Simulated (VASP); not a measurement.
# CuI (F-43m) in VASP: single point with PBE

Aim: the single point of CuI with PBE.

Everything below comes from runs of VASP 6.6.1. Logs are shortened: lines on timing, memory, paths and dates and some standing lists are left out, and cuts for length are marked.

### Step 1. The cell of the first run

The structure is cubic, space group F-43m (No. 216). Conventional cell: a = 6.063 Å, b = 6.063 Å, c = 6.063 Å, α = 90.00°, β = 90.00°, γ = 90.00°. Cu (site symmetry -43m) has 4 I at 2.63 Å within 3.5 Å. I (site symmetry -43m) has 4 Cu at 2.63 Å within 3.5 Å.

### Step 2. Single point, PBE

INCAR

```
SYSTEM = CuI
ALGO = Normal ; EDIFF = 1E-6
ENCUT = 600 ; GGA = PE
GGA_COMPAT = .FALSE. ; ISIF = 2
ISMEAR = 0 ; LASPH = .TRUE.
LCHARG = .FALSE. ; LREAL = .FALSE.
LWAVE = .FALSE. ; NBANDS = 86
NELM = 120 ; PREC = Accurate
SIGMA = 0.02
```

KPOINTS

```
k-points
0
G
  2 2 2
  0 0 0
```

POSCAR

```
CuI
1.0
    0.0000000000      6.0630000000      6.0630000000
    6.0630000000      0.0000000000      6.0630000000
    6.0630000000      6.0630000000      0.0000000000
Cu I
8 8
Direct
    0.1250000000      0.1250000000      0.1250000000
    0.1250000000      0.1250000000      0.6250000000
    0.1250000000      0.6250000000      0.1250000000
    0.1250000000      0.6250000000      0.6250000000
    0.6250000000      0.1250000000      0.1250000000
    0.6250000000      0.1250000000      0.6250000000
    0.6250000000      0.6250000000      0.1250000000
    0.6250000000      0.6250000000      0.6250000000
    0.0000000000      0.0000000000      0.0000000000
    0.0000000000      0.0000000000      0.5000000000
    0.0000000000      0.5000000000      0.0000000000
    0.0000000000      0.5000000000      0.5000000000
    0.5000000000      0.0000000000      0.0000000000
    0.5000000000      0.0000000000      0.5000000000
    0.5000000000      0.5000000000      0.0000000000
    0.5000000000      0.5000000000      0.5000000000
```

Potentials or basis: VASP PAW PBE potentials, release 64 (Cu, I).

Launch:

```sh
$ cat potpaw_PBE.64/Cu/POTCAR potpaw_PBE.64/I/POTCAR > POTCAR
$ mpirun -np 1 vasp_std > vasp.out
```

OUTCAR:

```text
SYSTEM = CuI
   EDIFF = 1E-6
   ENCUT = 600
   GGA = PE
   ISIF = 2
   ISMEAR = 0
   LASPH = .TRUE.
   LREAL = .FALSE.
   NELM = 120
   PREC = Accurate

 ion  position               nearest neighbor table
   1  0.125  0.125  0.125-   9 2.63  10 2.63  11 2.63  13 2.63
   2  0.125  0.125  0.625-  10 2.63   9 2.63  12 2.63  14 2.63
   3  0.125  0.625  0.125-  11 2.63   9 2.63  12 2.63  15 2.63
   4  0.125  0.625  0.625-  12 2.63  11 2.63  10 2.63  16 2.63
   5  0.625  0.125  0.125-  13 2.63   9 2.63  14 2.63  15 2.63
   6  0.625  0.125  0.625-  14 2.63  13 2.63  10 2.63  16 2.63
[... 8 lines left out ...]
  15  0.500  0.500  0.000-   7 2.63   5 2.63   3 2.63   8 2.63
  16  0.500  0.500  0.500-   8 2.63   6 2.63   7 2.63   4 2.63

  LATTYP: Found a face centered cubic cell.
 ALAT       =    12.1260000000

  Lattice vectors:

 A1 = (   0.0000000000,   6.0630000000,   6.0630000000)
 A2 = (   6.0630000000,   0.0000000000,   6.0630000000)
 A3 = (   6.0630000000,   6.0630000000,   0.0000000000)

Analysis of symmetry for initial positions (statically):
=====================================================================
 Subroutine PRICEL returns following result:

  LATTYP: Found a face centered cubic cell.
 ALAT       =     6.0630000000

  Lattice vectors:

 A1 = (   0.0000000000,   3.0315000000,   3.0315000000)
 A2 = (   3.0315000000,   0.0000000000,   3.0315000000)
 A3 = (   3.0315000000,   3.0315000000,   0.0000000000)

   8 primitive cells build up your supercell.

 Routine SETGRP: Setting up the symmetry group for a
 face centered cubic supercell.

 Subroutine GETGRP returns: Found 24 space group operations
 (whereof 24 operations were pure point group operations)
 out of a pool of 48 trial point group operations.

The static configuration has the point symmetry T_d .

Analysis of symmetry for dynamics (positions and initial velocities):
=====================================================================
 Subroutine PRICEL returns following result:

  LATTYP: Found a face centered cubic cell.
 ALAT       =     6.0630000000

  Lattice vectors:

 A1 = (   0.0000000000,   3.0315000000,   3.0315000000)
 A2 = (   3.0315000000,   0.0000000000,   3.0315000000)
 A3 = (   3.0315000000,   3.0315000000,   0.0000000000)

   8 primitive cells build up your supercell.

 Routine SETGRP: Setting up the symmetry group for a
 face centered cubic supercell.

 Subroutine GETGRP returns: Found 24 space group operations
 (whereof 24 operations were pure point group operations)
 out of a pool of 48 trial point group operations.

The dynamic configuration has the point symmetry T_d .

 Subroutine INISYM returns: Found 24 space group operations
 (whereof 24 operations are pure point group operations),
 and found     8 'primitive' translations

----------------------------------------------------------------------------------------

                                     Primitive cell

  volume of cell :      55.7189

  direct lattice vectors                    reciprocal lattice vectors
     0.000000000  3.031500000  3.031500000    -0.164934851  0.164934851  0.164934851
     3.031500000  0.000000000  3.031500000     0.164934851 -0.164934851  0.164934851
     3.031500000  3.031500000  0.000000000     0.164934851  0.164934851 -0.164934851

  length of vectors
     4.287188414  4.287188414  4.287188414     0.285675541  0.285675541  0.285675541

  position of ions in fractional coordinates (direct lattice)
     0.250000000  0.250000000  0.250000000
     0.000000000  0.000000000  0.000000000

  ion indices of the primitive-cell ions
   primitive index   ion index
                 1           1
                 2           9

----------------------------------------------------------------------------------------

 KPOINTS: k-points

Automatic generation of k-mesh.
 Grid dimensions read from file:
 generate k-points for:    2    2    2

 Generating k-lattice:

  Cartesian coordinates                     Fractional coordinates (reciprocal lattice)
    -0.041233713  0.041233713  0.041233713     0.500000000  0.000000000  0.000000000
     0.041233713 -0.041233713  0.041233713     0.000000000  0.500000000  0.000000000
     0.041233713  0.041233713 -0.041233713     0.000000000  0.000000000  0.500000000

  Length of vectors
     0.071418885  0.071418885  0.071418885

  Shift w.r.t. Gamma in fractional coordinates (k-lattice)
     0.000000000  0.000000000  0.000000000

 Subroutine IBZKPT returns following result:
 ===========================================

 Found      3 irreducible k-points:

 Following reciprocal coordinates:
            Coordinates               Weight
  0.000000  0.000000  0.000000      1.000000
  0.500000  0.000000  0.000000      4.000000
  0.500000  0.500000  0.000000      3.000000
   k-points           NKPTS =      3   k-points in BZ     NKDIM =      3   number of bands    NBANDS=     86
   number of dos      NEDOS =    301   number of ions     NIONS =     16
   total plane-waves  NPLWV = 343000
   dimension x,y,z NGX =    70 NGY =   70 NGZ =   70
   dimension x,y,z NGXF=   140 NGYF=  140 NGZF=  140
   ions per type =               8   8
   NGX,Y,Z   is equivalent  to a cutoff of  13.57, 13.57, 13.57 a.u.
   NGXF,Y,Z  is equivalent  to a cutoff of  27.14, 27.14, 27.14 a.u.
 SYSTEM =  CuI
   PREC   = accura    normal or accurate (medium, high low for compatibility)
   ISTART =      0    job   : 0-new  1-cont  2-samecut
   ICHARG =      2    charge: 1-file 2-atom 10-const
   ISPIN  =      1    spin polarized calculation?
   LNONCOLLINEAR =      F non collinear calculations
   LSORBIT =      F    spin-orbit coupling
   LASPH  =      T    aspherical Exc in radial PAW
   ENCUT  =  600.0 eV  44.10 Ry    6.64 a.u.  17.13 17.13 17.13*2*pi/ulx,y,z
   NELM   =    120;   NELMIN=  2; NELMDL= -5     # of ELM steps
   EDIFF  = 0.1E-05   stopping-criterion for ELM
   LREAL  =      F    real-space projection
   EDIFFG = 0.1E-04   stopping-criterion for IOM
   NSW    =      0    number of steps for IOM
   IBRION =     -1    ionic relax: 0-MD 1-quasi-New 2-CG
   NFREE  =      0    steps in history (QN), initial steepest desc. (CG)
   ISIF   =      2    stress and relaxation
   ISYM   =      2    0-nonsym 1-usesym 2-fastsym
   POTIM  = 0.5000    time-step for ionic-motion
   TEBEG  =    0.0;   TEEND  =   0.0 temperature during run
   PSTRESS=    0.0 pullay stress
   NELECT =     144.0000    total number of electrons
   NUPDOWN=      -1.0000    fix difference up-down
   EMIN   =  10.00;   EMAX   =-10.00  energy-range for DOS
   EFERMI =   0.00;   METHOD = LEGACY
   ISMEAR =     0;   SIGMA  =   0.02  broadening in eV -4-tet -1-fermi 0-gaus
   EFERMI_NEDOS =   21; number of points for ismear=-14 and -15
   IALGO  =     38    algorithm
   IMIX   =      4    mixing-type and parameters
     AMIX     =   0.40;   BMIX     =  1.00
     AMIX_MAG =   1.60;   BMIX_MAG =  1.00
  volume/ion in A,a.u.               =      27.86       188.00
  Fermi-wavevector in a.u.,A,eV,Ry     =   1.123306  2.122741 17.168055  1.261816
  Thomas-Fermi vector in A             =   2.259971
   LORBIT       =      0    0 simple, 1 ext, 2 COOP (PROOUT), +10 PAW based schemes
   GGA     = PE    functional components
   LHFCALC =     F    Hartree Fock is set to
   AEXX    =    0.0000 exact exchange contribution
   IVDW    =     0    specifies the selected vdW correction
   LEPSILON=     F    determine dielectric tensor
   LRPA    =     F    only Hartree local field effects (RPA)
 non-spin polarized calculation
 Gauss-broadening in eV      SIGMA  =   0.02
  energy-cutoff  :      600.00
  volume of cell :      445.75
 maximum number of plane-waves:     14916
 NGX is ok and might be reduce to    70

 number of electron     144.0000022 magnetization

 Free energy of the ion-electron system (eV)
  ---------------------------------------------------
  ext. energy  EPLUGINS =         0.00000000
  ---------------------------------------------------
  free energy    TOTEN  =       -44.22484405 eV

  energy without entropy =      -44.22484405  energy(sigma->0) =      -44.22484405

 E-fermi :   4.5859     XC(G=0):  -8.9283

 val. band max:        4.4433335947   @ k =   0.0000   0.0000   0.0000
 cond. band min:       5.5834417668   @ k =   0.0000   0.0000   0.0000
 fundamental gap:      1.1401081721
 Fermi energy:         4.5858730359

 k-point     1 :       0.0000    0.0000    0.0000
  band No.  band energies     occupation
      1      -9.5603      2.00000
      2      -9.0073      2.00000
      3      -9.0073      2.00000
      4      -9.0073      2.00000
      5      -9.0073      2.00000
      6      -8.8198      2.00000
[... 76 lines left out ...]
     83       7.3450      0.00000
     84       9.3080      0.00000

 k-point     2 :       0.5000    0.0000    0.0000
  band No.  band energies     occupation
      1      -9.3019      2.00000
      2      -9.3019      2.00000
      3      -8.9180      2.00000
      4      -8.9180      2.00000
      5      -8.9180      2.00000
      6      -8.9180      2.00000
[... 76 lines left out ...]
     83       9.0758      0.00000
     84       9.0758      0.00000

 k-point     3 :       0.5000    0.5000    0.0000
  band No.  band energies     occupation
      1      -9.2152      2.00000
      2      -9.2152      2.00000
      3      -9.0175      2.00000
      4      -9.0175      2.00000
      5      -9.0175      2.00000
      6      -9.0175      2.00000
[... 76 lines left out ...]
     83       9.0925      0.00000
     84       9.0925      0.00000
 [bands above 84 left out]

------------------------ aborting loop because EDIFF is reached ----------------------------------------

  FORCE on cell =-STRESS in cart. coord.  units (eV):
  Direction    XX          YY          ZZ          XY          YZ          ZX
  --------------------------------------------------------------------------------------
  -------------------------------------------------------------------------------------
  Total        1.7088574      1.7088574      1.7088574      0.0000000     -0.0000000      0.0000000
  in kB        6.1421966      6.1421966      6.1421966      0.0000000     -0.0000000      0.0000000
  external PRESSURE =       6.1421966 kB  Pullay stress =       0.0000000 kB

 VOLUME and BASIS-vectors are now :
 -----------------------------------------------------------------------------
  energy-cutoff  :      600.00
  volume of cell :      445.75
      direct lattice vectors                 reciprocal lattice vectors
     0.000000000  6.063000000  6.063000000    -0.082467425  0.082467425  0.082467425
     6.063000000  0.000000000  6.063000000     0.082467425 -0.082467425  0.082467425
     6.063000000  6.063000000  0.000000000     0.082467425  0.082467425 -0.082467425

 POSITION                                       TOTAL-FORCE (eV/Angst)
 -----------------------------------------------------------------------------------
      1.51575      1.51575      1.51575         0.000000      0.000000     -0.000000
      4.54725      4.54725      1.51575        -0.000000      0.000000     -0.000000
      4.54725      1.51575      4.54725        -0.000000      0.000000     -0.000000
      7.57875      4.54725      4.54725         0.000000      0.000000     -0.000000
      1.51575      4.54725      4.54725         0.000000      0.000000     -0.000000
      4.54725      7.57875      4.54725        -0.000000      0.000000     -0.000000
[... 8 lines left out ...]
      3.03150      3.03150      6.06300        -0.000000      0.000000      0.000000
      6.06300      6.06300      6.06300         0.000000     -0.000000      0.000000
 -----------------------------------------------------------------------------------
    total drift:                                0.000002      0.000002      0.000002

  FREE ENERGIE OF THE ION-ELECTRON SYSTEM (eV)
  ---------------------------------------------------
  free  energy   TOTEN  =       -44.2248440455 eV

  energy  without entropy=      -44.2248440455  energy(sigma->0) =      -44.22484405
```

It took 5.1 min on 1 thread of Intel Xeon Platinum 8375C at 2.90GHz (Ice Lake), shared host; peak memory 0.71 GiB.

Results:

* Free energy: -44.2248 eV
* Pressure: 0.6 GPa
* Band gap on the k mesh: 1.14 eV

Levels at points of the mesh, in eV from the valence-band top:
```tsv
k point	band 69	band 70	band 71	band 72	band 73	band 74	band 75	band 76
(0.00, 0.00, 0.00)	-0.71	0.00	0.00	0.00	1.14	2.15	2.15	2.15
(0.50, 0.00, 0.00)	-0.37	-0.37	-0.37	-0.37	2.27	2.27	3.18	3.18
(0.50, 0.50, 0.00)	-0.68	-0.68	-0.68	-0.68	3.21	3.21	3.40	3.40
```

Caveat: the k points lie up to 0.45 Å⁻¹ apart; spin-orbit coupling is left out, which moves the levels of the heavy elements. A hybrid or GW would open this gap; PBE tends to underestimate it.
